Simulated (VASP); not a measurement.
# MgI2 in VASP: single point with PBE+D4

Aim: the single point of MgI2 with PBE+D4.

Everything below comes from runs of VASP 6.6.1. Logs are shortened: lines on timing, memory, paths and dates and some standing lists are left out, and cuts for length are marked.

## 1. The cell of the first run

The cell holds a slab with vacuum, 3 atoms: a = 4.088 Å, b = 4.088 Å, c = 28.350 Å, α = 90.00°, β = 90.00°, γ = 120.00°.

## 2. Single point, PBE+D4

Input file INCAR:

```
PREC     = Accurate       # precision mode
ENCUT    = 520            # plane-wave cutoff, eV
EDIFF    = 1E-6           # SCF threshold, eV
ISMEAR   = 0              # smearing method
SIGMA    = 0.04           # smearing width, eV
LREAL    = F              # projectors in reciprocal space
LASPH    = T              # aspherical terms in the spheres
NELM     = 120            # most SCF steps
ALGO     = Normal         # electronic algorithm
ISIF     = 2              # what is computed and relaxed
LWAVE    = F              # write WAVECAR
LCHARG   = F              # write CHGCAR
LDIPOL   = T            
IDIPOL   = 3            
DIPOL    = 0.5 0.5 0.322
GGA      = PE             # functional
IVDW     = 13             # dispersion correction
NBANDS   = 15             # bands
GGA_COMPAT= F            
NELMDL   = -8
```

Input file KPOINTS:

```
Automatic mesh
0
Gamma
  12 12 1
```

Input file POSCAR:

```
MgI2
1.0
    4.0879017597      0.0000000000      0.0000000000
   -2.0439508799      3.5402267721      0.0000000000
    0.0000000000      0.0000000000     28.3500000000
I Mg
2 1
Direct
    0.3333333333      0.6666666667      0.2618983674
    0.6666666667      0.3333333333      0.3812609390
    0.0000000000      0.0000000000      0.3216284549
```

Potentials or basis: VASP PAW PBE potentials, release 64 (I, Mg).

Launch:

```
$ cat potpaw_PBE.64/I/POTCAR potpaw_PBE.64/Mg/POTCAR > POTCAR
$ mpirun -np 1 vasp_std > vasp.out
```

OUTCAR:

```text
PREC = Accurate
   ENCUT = 520
   EDIFF = 1E-6
   ISMEAR = 0
   LREAL = F
   LASPH = T
   NELM = 120
   ISIF = 2
   GGA = PE
   IVDW = 13
   NELMDL = -8

 ion  position               nearest neighbor table
   1  0.333  0.667  0.262-   3 2.90   3 2.90   3 2.90
   2  0.667  0.333  0.381-   3 2.90   3 2.90   3 2.90
   3  0.000  0.000  0.322-   2 2.90   2 2.90   2 2.90   1 2.90   1 2.90   1 2.90

  LATTYP: Found a hexagonal cell.
 ALAT       =     4.0879017597
 C/A-ratio  =     6.9350981669

  Lattice vectors:

 A1 = (   4.0879017597,   0.0000000000,   0.0000000000)
 A2 = (  -2.0439508799,   3.5402267721,   0.0000000000)
 A3 = (   0.0000000000,   0.0000000000,  28.3500000000)

Analysis of symmetry for initial positions (statically):
=====================================================================
 Subroutine PRICEL returns:
 Original cell was already a primitive cell.

 Routine SETGRP: Setting up the symmetry group for a
 hexagonal supercell.

 Subroutine GETGRP returns: Found  6 space group operations
 (whereof  6 operations were pure point group operations)
 out of a pool of 24 trial point group operations.

The static configuration has the point symmetry C_3v.

Analysis of symmetry for dynamics (positions and initial velocities):
=====================================================================
 Subroutine PRICEL returns:
 Original cell was already a primitive cell.

 Routine SETGRP: Setting up the symmetry group for a
 hexagonal supercell.

 Subroutine GETGRP returns: Found  6 space group operations
 (whereof  6 operations were pure point group operations)
 out of a pool of 24 trial point group operations.

The dynamic configuration has the point symmetry C_3v.

 Subroutine INISYM returns: Found  6 space group operations
 (whereof  6 operations are pure point group operations),
 and found     1 'primitive' translations

----------------------------------------------------------------------------------------

                                     Primitive cell

  volume of cell :     410.2840

  direct lattice vectors                    reciprocal lattice vectors
     4.087901760  0.000000000  0.000000000     0.244624274  0.141233890  0.000000000
    -2.043950880  3.540226772  0.000000000     0.000000000  0.282467781  0.000000000
     0.000000000  0.000000000 28.350000000     0.000000000  0.000000000  0.035273369

  length of vectors
     4.087901760  4.087901760 28.350000000     0.282467781  0.282467781  0.035273369

  position of ions in fractional coordinates (direct lattice)
     0.333333333  0.666666667  0.261898367
     0.666666667  0.333333333  0.381260939
     0.000000000  0.000000000  0.321628455
[... 94 lines left out ...]
  Fermi-wavevector in a.u.,A,eV,Ry     =   0.555162  1.049105  4.193386  0.308205
  Thomas-Fermi vector in A             =   1.588780
   LORBIT       =      0    0 simple, 1 ext, 2 COOP (PROOUT), +10 PAW based schemes
   GGA     = PE    functional components
   LHFCALC =     F    Hartree Fock is set to
   AEXX    =    0.0000 exact exchange contribution
   IVDW    =    13    specifies the selected vdW correction
   LEPSILON=     F    determine dielectric tensor
   LRPA    =     F    only Hartree local field effects (RPA)
 non-spin polarized calculation
 Gauss-broadening in eV      SIGMA  =   0.04
  energy-cutoff  :      520.00
  volume of cell :      410.28
 maximum number of plane-waves:     11115
   NGX = 15   NGY = 15   NGZ =105

 dipolmoment           0.000000      0.000000      0.000000 electrons x Angstroem

 number of electron      15.9999998 magnetization

 dipolmoment           0.000000      0.000000     -0.000562 electrons x Angstroem

 Free energy of the ion-electron system (eV)
  ---------------------------------------------------
  ext. energy  EPLUGINS =         0.00000000
  ---------------------------------------------------
  free energy    TOTEN  =        -7.70317851 eV

  energy without entropy =       -7.70317851  energy(sigma->0) =       -7.70317851

 E-fermi :  -3.9237     XC(G=0):  -2.3643

 val. band max:       -4.1174014493   @ k =   0.0000   0.0000   0.0000
 cond. band min:      -0.5205090755   @ k =   0.5000   0.0000   0.0000
 fundamental gap:      3.5968923739
 Fermi energy:        -3.9237051375

 k-point     1 :       0.0000    0.0000    0.0000
  band No.  band energies     occupation
      1     -16.1631      2.00000
      2     -15.6374      2.00000
      3      -7.3362      2.00000
      4      -4.9873      2.00000
      5      -4.3877      2.00000
      6      -4.3877      2.00000
      7      -4.1174      2.00000
      8      -4.1174      2.00000
      9      -0.0079      0.00000
     10       0.8421      0.00000
     11       1.7515      0.00000
     12       1.8259      0.00000
     13       2.2466      0.00000
     14       2.6204      0.00000
[... 311 lines left out ...]
      2     -15.2864      2.00000
      3      -7.3834      2.00000
      4      -6.7082      2.00000
      5      -6.7021      2.00000
      6      -6.2359      2.00000
      7      -5.0385      2.00000
      8      -5.0355      2.00000
      9       0.2386      0.00000
     10       2.1519      0.00000
     11       2.1552      0.00000
     12       3.8122      0.00000
     13       3.9934      0.00000
     14       4.3149      0.00000
     15       4.3215      0.00000

------------------------ aborting loop because EDIFF is reached ----------------------------------------

 vacuum level on the upper side and lower side of the slab       (xc-potential included)        -0.010        -0.004

  DFT-D4 for vdW energy calculation

  Edisp (eV):   -0.70057

  FORCE on cell =-STRESS in cart. coord.  units (eV):
  Direction    XX          YY          ZZ          XY          YZ          ZX
  --------------------------------------------------------------------------------------
  -------------------------------------------------------------------------------------
  Total       0.43012     0.43012    -0.00670    -0.00000     0.00000     0.00000
  in kB       1.67964     1.67964    -0.02617    -0.00000     0.00000     0.00000
  external pressure =        1.11 kB  Pullay stress =        0.00 kB

 VOLUME and BASIS-vectors are now :
 -----------------------------------------------------------------------------
  energy-cutoff  :      520.00
  volume of cell :      410.28
      direct lattice vectors                 reciprocal lattice vectors
     4.087901760  0.000000000  0.000000000     0.244624274  0.141233890  0.000000000
    -2.043950880  3.540226772  0.000000000     0.000000000  0.282467781  0.000000000
     0.000000000  0.000000000 28.350000000     0.000000000  0.000000000  0.035273369

 POSITION                                       TOTAL-FORCE (eV/Angst)
 -----------------------------------------------------------------------------------
     -0.00000      2.36015      7.42482        -0.000000      0.000000      0.008322
      2.04395      1.18008     10.80875        -0.000000     -0.000000      0.001677
      0.00000      0.00000      9.11817         0.000000     -0.000000     -0.010000
 -----------------------------------------------------------------------------------
    total drift:                                0.000000     -0.000000      0.000035

  FREE ENERGIE OF THE ION-ELECTRON SYSTEM (eV)
  ---------------------------------------------------
  free  energy   TOTEN  =        -8.4037479662 eV

  energy  without entropy=       -8.4037479662  energy(sigma->0) =       -8.40374797

 vacuum level on the upper side and lower side of the slab         2.125         2.132
```

OSZICAR:

```text
N       E                     dE             d eps       ncg     rms          rms(c)
DAV:   1     0.112494371757E+03    0.11249E+03   -0.41848E+03   570   0.692E+02
DAV:   2     0.748444487402E+01   -0.10501E+03   -0.96120E+02   986   0.116E+02
DAV:   3    -0.732894900800E+01   -0.14813E+02   -0.14705E+02   780   0.534E+01
[... 16 lines left out ...]
DAV:  20    -0.770316893398E+01   -0.44005E-05   -0.97154E-08   621   0.152E-03    0.474E-03
DAV:  21    -0.770317302458E+01   -0.40906E-05   -0.74189E-08   558   0.118E-03    0.758E-04
DAV:  22    -0.770317643293E+01   -0.34084E-05   -0.43347E-08   572   0.759E-04    0.138E-03
DAV:  23    -0.770317757529E+01   -0.11424E-05   -0.85754E-09   600   0.351E-04    0.539E-04
DAV:  24    -0.770317850606E+01   -0.93077E-06   -0.16549E-08   544   0.394E-04
   1 F= -.84037480E+01 E0= -.84037480E+01  d E =-.208260E-13
```

stdout:

```text
POSCAR found type information on POSCAR I Mg
 POSCAR found :  2 types and       3 ions
 scaLAPACK will be used
 LDA part: xc-table for (Slater+PW92), standard interpolation
 POSCAR, INCAR and KPOINTS ok, starting setup
 FFT: planning ... GRIDC
 FFT: planning ... GRID_SOFT
 FFT: planning ... GRID
 WAVECAR not read
 entering main loop
```

Wall time 3.6 min (1 thread of Intel Xeon 8481C, shared host); peak memory 0.53 GiB.

What came out:

| Item | Value |
| --- | --- |
| Free energy | -8.4037 eV |
| Largest force | 0.010 eV/Å |
| Band gap on the k mesh | 3.60 eV (least direct gap 4.11 eV) |
| Dispersion energy per atom | -0.234 eV |

Forces on the atoms (eV/Å):
```
I    0.000  0.000  0.008
I    0.000  0.000  0.002
Mg   0.000  0.000 -0.010
```

Levels at points of the mesh, in eV from the valence-band top:
```csv
k point,band 5,band 6,band 7,band 8,band 9,band 10,band 11,band 12
"(0.00, 0.00, 0.00)",-0.27,-0.27,0.00,0.00,4.11,4.96,5.87,5.94
"(0.50, 0.00, 0.00)",-1.54,-1.21,-0.86,-0.52,3.60,5.39,5.47,6.38
```

Caveat: spin-orbit coupling is left out, which moves the levels of the heavy elements.
